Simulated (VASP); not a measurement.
# H10SO4 in VASP: a series of runs

H10SO4 is run at these levels: r2SCAN+D3(BJ); tasks: single point.

All numbers are computed with VASP 6.6.1; they aren't measurements. Logs are shortened: lines on timing, memory, paths and dates and some standing lists are left out, and cuts for length are marked.

### 1 The cell of the first run

The cell holds an amorphous packing of atoms, 15 atoms: a = 6.162 Å, b = 6.162 Å, c = 6.162 Å, α = 90.00°, β = 90.00°, γ = 90.00°.

### 2 Single point, r2SCAN+D3(BJ)

POSCAR

```
H10SO4
1.0
    6.1622400000      0.0000000000      0.0000000000
    0.0000000000      6.1622400000      0.0000000000
    0.0000000000      0.0000000000      6.1622400000
O H S
4 10 1
Direct
    0.7680903738      0.5653293186      0.4838061182
    0.0309517795      0.3885098052      0.1910931098
    0.3960460127      0.3816914181      0.6912970394
    0.8362454214      0.2464681960      0.8232251202
    0.7646133134      0.7207918926      0.4717123200
    0.8590619814      0.5122202556      0.3620146572
   -0.0311611392      0.3366774830      0.0523042926
    0.1506102771      0.4815227589      0.1520142342
    0.5046158048      0.4483961706      0.5987995334
    0.3580748798      0.2489436397      0.6159680866
    0.6798405868      0.2557787930      0.8403546389
    0.8614935618      0.3594141101      0.7153681610
    0.1237236198      1.0569021157      0.3597187572
    0.1713895915      0.8092239953      0.5603411038
    0.2835639354      0.9135936477      0.4047257275
```

INCAR.step1

```
PREC = Accurate
ENCUT = 520
ISMEAR = -1
SIGMA = 0.02
LREAL = Auto
LASPH = T
NELM = 60
NBANDS = 33
GGA = PE
ALGO = Normal
EDIFF = 1E-4
LWAVE = T
LCHARG = F
```

INCAR.step2

```
PREC = Accurate
ENCUT = 520
EDIFF = 1E-7
ISMEAR = -1
SIGMA = 0.02
LREAL = Auto
LASPH = T
NELM = 60
ALGO = Normal
ISIF = 2
LWAVE = F
LCHARG = F
METAGGA = R2SCAN
LMIXTAU = T
IVDW = 12
VDW_S6 = 1.0
VDW_S8 = 0.78981345
VDW_A1 = 0.49484001
VDW_A2 = 5.73083694
NBANDS = 33
ISTART = 1
```

KPOINTS

```
regular mesh
0
Gamma
  1 1 1
```

Potentials or basis: VASP PAW PBE potentials, release 64 (O, H, S).

Command:

```
$ cat potpaw_PBE.64/O/POTCAR potpaw_PBE.64/H/POTCAR potpaw_PBE.64/S/POTCAR > POTCAR
$ cp INCAR.step1 INCAR
$ mpirun -np 1 vasp_gam > vasp.out
$ cp INCAR.step2 INCAR
$ mpirun -np 1 vasp_gam > vasp.out
```

OUTCAR:

```text
PREC = Accurate
   ENCUT = 520
   EDIFF = 1E-7
   ISMEAR = -1
   LREAL = Auto
   LASPH = T
   NELM = 60
   ISIF = 2
   METAGGA = R2SCAN
   IVDW = 12
   ISTART = 1
 IVDW          = 12

 ion  position               nearest neighbor table
   1  0.768  0.565  0.484-   5 0.96   6 0.99
   2  0.031  0.389  0.191-   8 0.96   7 0.99
   3  0.396  0.382  0.691-  10 0.97   9 0.97
   4  0.836  0.246  0.823-  11 0.97  12 0.97
   5  0.765  0.721  0.472-   1 0.96
   6  0.859  0.512  0.362-   1 0.99
   7  0.969  0.337  0.052-   2 0.99
   8  0.151  0.482  0.152-   2 0.96
   9  0.505  0.448  0.599-   3 0.97
  10  0.358  0.249  0.616-   3 0.97
  11  0.680  0.256  0.840-   4 0.97
  12  0.861  0.359  0.715-   4 0.97
  13  0.124  0.057  0.360-  15 1.35
  14  0.171  0.809  0.560-  15 1.35
  15  0.284  0.914  0.405-  14 1.35  13 1.35

  LATTYP: Found a simple cubic cell.
 ALAT       =     6.1622400000

  Lattice vectors:

 A1 = (   6.1622400000,   0.0000000000,   0.0000000000)
 A2 = (   0.0000000000,   6.1622400000,   0.0000000000)
 A3 = (   0.0000000000,   0.0000000000,   6.1622400000)

Analysis of symmetry for initial positions (statically):
=====================================================================
 Subroutine PRICEL returns:
 Original cell was already a primitive cell.

 Routine SETGRP: Setting up the symmetry group for a
 simple cubic supercell.

 Subroutine GETGRP returns: Found  1 space group operations
 (whereof  1 operations were pure point group operations)
 out of a pool of 48 trial point group operations.

The static configuration has the point symmetry C_1 .

Analysis of symmetry for dynamics (positions and initial velocities):
=====================================================================
 Subroutine PRICEL returns:
 Original cell was already a primitive cell.

 Routine SETGRP: Setting up the symmetry group for a
 simple cubic supercell.

 Subroutine GETGRP returns: Found  1 space group operations
 (whereof  1 operations were pure point group operations)
 out of a pool of 48 trial point group operations.
[... 110 lines left out ...]
   ISYM   =      2    0-nonsym 1-usesym 2-fastsym
   POTIM  = 0.5000    time-step for ionic-motion
   TEBEG  =    0.0;   TEEND  =   0.0 temperature during run
   PSTRESS=    0.0 pullay stress
   NELECT =      40.0000    total number of electrons
   NUPDOWN=      -1.0000    fix difference up-down
   EMIN   =  10.00;   EMAX   =-10.00  energy-range for DOS
   EFERMI =   0.00;   METHOD = LEGACY
   ISMEAR =    -1;   SIGMA  =   0.02  broadening in eV -4-tet -1-fermi 0-gaus
   EFERMI_NEDOS =   21; number of points for ismear=-14 and -15
   IALGO  =     38    algorithm
   IMIX   =      4    mixing-type and parameters
     AMIX     =   0.40;   BMIX     =  1.00
     AMIX_MAG =   1.60;   BMIX_MAG =  1.00
  volume/ion in A,a.u.               =      15.60       105.27
  Fermi-wavevector in a.u.,A,eV,Ry     =   0.908565  1.716940 11.231489  0.825491
  Thomas-Fermi vector in A             =   2.032507
   LORBIT       =      0    0 simple, 1 ext, 2 COOP (PROOUT), +10 PAW based schemes
   METAGGA = R2SCAN    functional components
   LHFCALC =     F    Hartree Fock is set to
   AEXX    =    0.0000 exact exchange contribution
   IVDW    =    12    specifies the selected vdW correction
   LEPSILON=     F    determine dielectric tensor
   LRPA    =     F    only Hartree local field effects (RPA)
 non-spin polarized calculation
  energy-cutoff  :      520.00
  volume of cell :      234.00
 maximum number of plane-waves:      3178
 NGX is ok and might be reduce to    48
   NGX = 23   NGY = 23   NGZ = 23

 number of electron      39.9999996 magnetization

 Free energy of the ion-electron system (eV)
  ---------------------------------------------------
  ext. energy  EPLUGINS =         0.00000000
  ---------------------------------------------------
  free energy    TOTEN  =       -78.30392706 eV

  energy without entropy =      -78.30392706  energy(sigma->0) =      -78.30392706

 E-fermi :  -3.7130     XC(G=0):  -5.5901

 val. band max:       -4.2743728802   @ k =   0.0000   0.0000   0.0000
 cond. band min:       0.7522787945   @ k =   0.0000   0.0000   0.0000
 fundamental gap:      5.0266516747
 Fermi energy:        -3.7130190655

 k-point     1 :       0.0000    0.0000    0.0000
  band No.  band energies     occupation
      1     -24.5528      2.00000
      2     -24.0755      2.00000
      3     -23.9960      2.00000
      4     -23.7239      2.00000
      5     -16.8807      2.00000
      6     -11.3695      2.00000
[... 24 lines left out ...]
     31       6.8480      0.00000
     32       7.3097      0.00000
 [bands above 32 left out]

------------------------ aborting loop because EDIFF is reached ----------------------------------------

 Edisp (eV)   -0.21658

 E8    (eV) :    -0.0357

  FORCE on cell =-STRESS in cart. coord.  units (eV):
  Direction    XX          YY          ZZ          XY          YZ          ZX
  --------------------------------------------------------------------------------------
  -------------------------------------------------------------------------------------
  Total      -0.60793    -1.13733    -0.49558     0.48285     0.10820    -0.01782
  in kB      -4.16244    -7.78717    -3.39317     3.30604     0.74083    -0.12203
  external pressure =       -5.11 kB  Pullay stress =        0.00 kB

 VOLUME and BASIS-vectors are now :
 -----------------------------------------------------------------------------
  energy-cutoff  :      520.00
  volume of cell :      234.00
      direct lattice vectors                 reciprocal lattice vectors
     6.162240000  0.000000000  0.000000000     0.162278652  0.000000000  0.000000000
     0.000000000  6.162240000  0.000000000     0.000000000  0.162278652  0.000000000
     0.000000000  0.000000000  6.162240000     0.000000000  0.000000000  0.162278652

 POSITION                                       TOTAL-FORCE (eV/Angst)
 -----------------------------------------------------------------------------------
      4.73316      3.48369      2.98133        -0.029136     -0.134381      0.044773
      0.19073      2.39409      1.17756         0.000221     -0.012032     -0.051485
      2.44053      2.35207      4.25994        -0.016573     -0.025412      0.108223
      5.15314      1.51880      5.07291         0.020147      0.121590      0.048071
      4.71173      4.44169      2.90680        -0.020159      0.145815      0.033469
      5.29375      3.15642      2.23082         0.036303     -0.078165      0.005441
      5.97022      2.07469      0.32231        -0.106748     -0.055411     -0.026918
      0.92810      2.96726      0.93675         0.065577      0.031934      0.027903
      3.10956      2.76312      3.68995         0.203616      0.155289     -0.112851
      2.20654      1.53405      3.79574        -0.106063     -0.099754     -0.008615
      4.18934      1.57617      5.17847        -0.088875     -0.041271      0.000869
      5.30873      2.21480      4.40827         0.052240      0.007709     -0.045715
      0.76241      0.35064      2.21667         0.144148     -0.098473      0.047013
      1.05614      4.98663      3.45296         0.054635      0.097621     -0.110617
      1.74739      5.62978      2.49402        -0.209332     -0.015058      0.040440
 -----------------------------------------------------------------------------------
    total drift:                                0.002175      0.007596     -0.009679

  FREE ENERGIE OF THE ION-ELECTRON SYSTEM (eV)
  ---------------------------------------------------
  free  energy   TOTEN  =       -78.5205111367 eV

  energy  without entropy=      -78.5205111367  energy(sigma->0) =      -78.52051114
```

OSZICAR.step1:

```text
N       E                     dE             d eps       ncg     rms          rms(c)
DAV:   1     0.329803467322E+03    0.32980E+03   -0.19392E+04    66   0.103E+03
DAV:   2    -0.351561294956E+02   -0.36496E+03   -0.34596E+03    83   0.256E+02
DAV:   3    -0.758382275313E+02   -0.40682E+02   -0.40410E+02    84   0.951E+01
DAV:   4    -0.766188959576E+02   -0.78067E+00   -0.77952E+00    84   0.146E+01
DAV:   5    -0.766306892722E+02   -0.11793E-01   -0.11791E-01    84   0.176E+00    0.187E+01
DAV:   6    -0.700255215323E+02    0.66052E+01   -0.21202E+01    84   0.227E+01    0.819E+00
DAV:   7    -0.698113225738E+02    0.21420E+00   -0.11874E+00    84   0.467E+00    0.521E+00
DAV:   8    -0.696904282862E+02    0.12089E+00   -0.36038E-01    92   0.333E+00    0.802E-01
DAV:   9    -0.696807952014E+02    0.96331E-02   -0.58846E-02    84   0.132E+00    0.328E-01
DAV:  10    -0.696829452424E+02   -0.21500E-02   -0.54977E-03    68   0.393E-01    0.159E-01
DAV:  11    -0.696827761541E+02    0.16909E-03   -0.65360E-04    84   0.153E-01    0.824E-02
DAV:  12    -0.696825880404E+02    0.18811E-03   -0.16900E-04    52   0.733E-02    0.387E-02
DAV:  13    -0.696824483946E+02    0.13965E-03   -0.10246E-04    60   0.574E-02    0.147E-02
DAV:  14    -0.696824471075E+02    0.12872E-05   -0.19708E-05    60   0.237E-02
   1 F= -.69682447E+02 E0= -.69682447E+02  d E =-.170455E-10
```

Run time: 43 s. Hardware: 1 thread of Intel Xeon 6975P-C (Granite Rapids), shared host; peak memory 0.33 GiB.

What came out:

- Free energy: -78.5205 eV
- Pressure: -0.5 GPa
- Largest force: 0.280 eV/Å
- Band gap on the k mesh: 5.03 eV
- Dispersion energy per atom: -0.014 eV

Forces in eV/Å, atoms in the order of the input:
```
O   -0.029 -0.134  0.045
O    0.000 -0.012 -0.051
O   -0.017 -0.025  0.108
O    0.020  0.122  0.048
H   -0.020  0.146  0.033
H    0.036 -0.078  0.005
H   -0.107 -0.055 -0.027
H    0.066  0.032  0.028
H    0.204  0.155 -0.113
H   -0.106 -0.100 -0.009
H   -0.089 -0.041  0.001
H    0.052  0.008 -0.046
H    0.144 -0.098  0.047
H    0.055  0.098 -0.111
S   -0.209 -0.015  0.040
```

Stress tensor (GPa, compression positive):
```
-0.42  0.33 -0.01
 0.33 -0.78  0.07
-0.01  0.07 -0.34
```

Caveat: the k points lie up to 1.02 Å⁻¹ apart; the PAW data sets were made with another functional, which shifts forces and pressure a little.

### 3 Single point, r2SCAN+D3(BJ)

POSCAR

```
H10SO4
1.0
    6.1622400000      0.0000000000      0.0000000000
    0.0000000000      6.1622400000      0.0000000000
    0.0000000000      0.0000000000      6.1622400000
O H S
4 10 1
Direct
    0.7679025809      0.5781014696      0.4844342317
    0.0557102612      0.3599827336      0.1832125980
    0.3932174015      0.3666523861      0.6748195461
    0.8509892507      0.2714759568      0.8254628187
    0.8386236174      0.7140098406      0.4737400685
    0.8399380745      0.4994936906      0.3652567897
   -0.0385087241      0.3226099600      0.0506958509
    0.1562094303      0.4709001921      0.1304558083
    0.4968972322      0.4705269512      0.6260223555
    0.3924546918      0.2661369891      0.5556907878
    0.6951855170      0.2646440255      0.8274101625
    0.8729455523      0.3983778626      0.7346192294
    0.1746767409      1.0941800384      0.3959112271
    0.1824498884      0.8790472296      0.6134782157
    0.2749000364      0.9025289505      0.4225736096
```

INCAR.step1

```
SYSTEM = H10SO4
ALGO = Normal
EDIFF = 1E-4
ENCUT = 520
GGA = PE
ISMEAR = -1
LASPH = .True.
LCHARG = .False.
LREAL = Auto
LWAVE = .True.
NBANDS = 33
NELM = 100
PREC = Accurate
SIGMA = 0.02
```

INCAR.step2

```
SYSTEM = H10SO4
ALGO = Normal
EDIFF = 1E-7
ENCUT = 520
ISIF = 2
ISMEAR = -1
ISTART = 1
IVDW = 12
LASPH = .True.
LCHARG = .False.
LMIXTAU = .True.
LREAL = Auto
LWAVE = .False.
METAGGA = R2SCAN
NBANDS = 33
NELM = 100
PREC = Accurate
SIGMA = 0.02
VDW_A1 = 0.49484001
VDW_A2 = 5.73083694
VDW_S6 = 1.0
VDW_S8 = 0.78981345
```

KPOINTS

```
k-points
0
Gamma
  1 1 1
  0 0 0
```

Potentials or basis: VASP PAW PBE potentials, release 64 (O, H, S).

Command:

```
$ cat potpaw_PBE.64/O/POTCAR potpaw_PBE.64/H/POTCAR potpaw_PBE.64/S/POTCAR > POTCAR
$ cp INCAR.step1 INCAR
$ mpirun -np 1 vasp_gam > vasp.out
$ cp INCAR.step2 INCAR
$ mpirun -np 1 vasp_gam > vasp.out
```

Wall time 42 s (1 thread of Intel Xeon 6975P-C (Granite Rapids), shared host); peak memory 0.33 GiB.

The run converged. Its results:

```yaml
Free_energy: -78.2076 eV
Pressure: 0.3 GPa
Largest_force: 1.241 eV/Å
Band_gap_on_the_k_mesh: 4.92 eV
Dispersion_energy_per_atom: -0.014 eV
```

Forces on the atoms (eV/Å):
```
O   -0.104 -1.031 -0.272
O   -0.472  0.413 -0.619
O   -0.210 -0.135  0.450
O    0.065  0.038  0.030
H    0.331  1.189  0.131
H    0.097 -0.264  0.190
H    0.892  0.133  0.709
H   -0.401 -0.464  0.238
H    0.621  0.867 -0.272
H   -0.199 -0.519 -0.116
H   -0.621 -0.261  0.063
H    0.211  0.072 -0.369
H   -0.140  0.051 -0.333
H   -0.172 -0.169  0.668
S    0.101  0.080 -0.498
```

Stress tensor (GPa, compression positive):
```
-0.17  0.87 -0.01
 0.87  0.78 -0.15
-0.01 -0.15  0.17
```

Levels at points of the mesh, in eV from the valence-band top:
```csv
k point,band 16,band 17,band 18,band 19,band 20,band 21,band 22,band 23,band 24,band 25
"(0.00, 0.00, 0.00)",-1.38,-1.25,-0.91,-0.73,0.00,4.92,6.44,7.75,8.57,8.91
```

Caveat: the k points lie up to 1.02 Å⁻¹ apart; the PAW data sets were made with another functional, which shifts forces and pressure a little.

### 4 Single point, r2SCAN+D3(BJ)

POSCAR

```
H10SO4
1.0
    6.1622400000      0.0000000000      0.0000000000
    0.0000000000      6.1622400000      0.0000000000
    0.0000000000      0.0000000000      6.1622400000
O H S
4 10 1
Direct
    0.7928448097      0.5826452718      0.4709326479
    0.0627369268      0.3531832580      0.2041627720
    0.4057453134      0.3483798099      0.6498124059
    0.8674767617      0.2860485797      0.8135353378
    0.8593628291      0.7257912707      0.4892214519
    0.8855546035      0.5199408007      0.3593173911
    0.0311250454      0.3252551020      0.0507120787
    0.1918295944      0.4483272317      0.2060776601
    0.4846289661      0.4543153139      0.5700524485
    0.4563275692      0.2137209846      0.5812172197
    0.7126466999      0.2835819442      0.8303474061
    0.8774244431      0.3853955704      0.6914206522
    0.1760561095      1.0738952069      0.3364523290
    0.2395395181      0.9715947448      0.6165939658
    0.2602625019      0.8861063509      0.4208859116
```

INCAR.step1

```
SYSTEM = H10SO4
ALGO = Normal
EDIFF = 1E-4
ENCUT = 520
GGA = PE
ISMEAR = -1
LASPH = .TRUE.
LCHARG = .FALSE.
LREAL = Auto
LWAVE = .TRUE.
NBANDS = 33
NELM = 100
PREC = Accurate
SIGMA = 0.02
```

INCAR.step2

```
SYSTEM = H10SO4
ALGO = Normal
EDIFF = 1E-6
ENCUT = 520
ISIF = 2
ISMEAR = -1
ISTART = 1
IVDW = 12
LASPH = .TRUE.
LCHARG = .FALSE.
LMIXTAU = .TRUE.
LREAL = Auto
LWAVE = .FALSE.
METAGGA = R2SCAN
NBANDS = 33
NELM = 100
PREC = Accurate
SIGMA = 0.02
VDW_A1 = 0.49484001
VDW_A2 = 5.73083694
VDW_S6 = 1.0
VDW_S8 = 0.78981345
```

KPOINTS

```
k-points
0
G
  1 1 1
  0 0 0
```

Command:

```
$ cat potpaw_PBE.64/O/POTCAR potpaw_PBE.64/H/POTCAR potpaw_PBE.64/S/POTCAR > POTCAR
$ cp INCAR.step1 INCAR
$ mpirun -np 1 vasp_gam > vasp.out
$ cp INCAR.step2 INCAR
$ mpirun -np 1 vasp_gam > vasp.out
```

It took 42 s on 1 thread of Intel Xeon 6975P-C (Granite Rapids), shared host; peak memory 0.33 GiB.

It converged, with:

```
Free energy                : -78.2118 eV
Pressure                   : -0.1 GPa
Largest force              : 1.324 eV/Å
Band gap on the k mesh     : 4.93 eV
Dispersion energy per atom : -0.014 eV
```

Forces in eV/Å, atoms in the order of the input:
```
O    0.175  0.681  0.252
O    1.127  0.689  0.095
O    0.019 -1.224  0.038
O    0.188 -0.154 -0.041
H   -0.329 -0.395  0.107
H    0.041 -0.527 -0.327
H   -0.396  0.079 -0.175
H   -0.806 -0.679 -0.022
H    0.660  0.951 -0.361
H   -0.386  0.447  0.258
H   -0.446 -0.140  0.374
H    0.327  0.305 -0.223
H    0.121 -0.354 -0.061
H   -0.182 -0.078  0.530
S   -0.113  0.399 -0.442
```

Stress tensor (GPa, compression positive):
```
-0.35  0.33 -0.40
 0.33 -0.78 -0.21
-0.40 -0.21  0.75
```

Levels at points of the mesh, in eV from the valence-band top:
```
           k point  band 18  band 19  band 20  band 21  band 22  band 23
(0.00, 0.00, 0.00)    -1.05    -0.75     0.00     4.93     6.45     7.49
```

Caveat: the k points lie up to 1.02 Å⁻¹ apart; the PAW data sets were made with another functional, which shifts forces and pressure a little.

(Part 1 of 2 ends here.)
